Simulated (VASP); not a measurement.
A run of VASP 6.6.1:

Contents of INCAR:

```
SYSTEM = TaCd3
ALGO = Normal ; EDIFF = 1E-6
ENCUT = 500 ; GGA = PE
GGA_COMPAT = .False. ; ISIF = 2
ISMEAR = -1 ; LASPH = .True.
LCHARG = .False. ; LREAL = .False.
LWAVE = .False. ; NBANDS = 32
NELM = 120 ; PREC = Accurate
SIGMA = 0.15
```

Contents of KPOINTS:

```
k-points
0
Gamma
  10 10 10
  0 0 0
```

Contents of POSCAR:

```
TaCd3
1.0
    4.2989356656      0.0000000000      0.0000000000
    0.0000000000      4.2989356656      0.0000000000
    0.0000000000      0.0000000000      4.2989356656
Ta Cd
1 3
Direct
    0.0000000000      0.0000000000      0.0000000000
    0.0000000000      0.5000000000      0.5000000000
    0.5000000000      0.0000000000      0.5000000000
    0.5000000000      0.5000000000      0.0000000000
```

Potentials or basis: VASP PAW PBE potentials, release 64 (Ta_pv, Cd).

Command:

```sh
$ cat potpaw_PBE.64/Ta_pv/POTCAR potpaw_PBE.64/Cd/POTCAR > POTCAR
$ mpirun -np 1 vasp_std > vasp.out
```

Hardware: 1 thread of Intel Xeon 8481C, on a shared host.

Problem. How long does it take, and how much memory?

Solution. Wall time 110 s on 1 thread of Intel Xeon 8481C, with other jobs on the host, peak memory 0.25 GiB. Counts: scf iterations 12, k points 56.
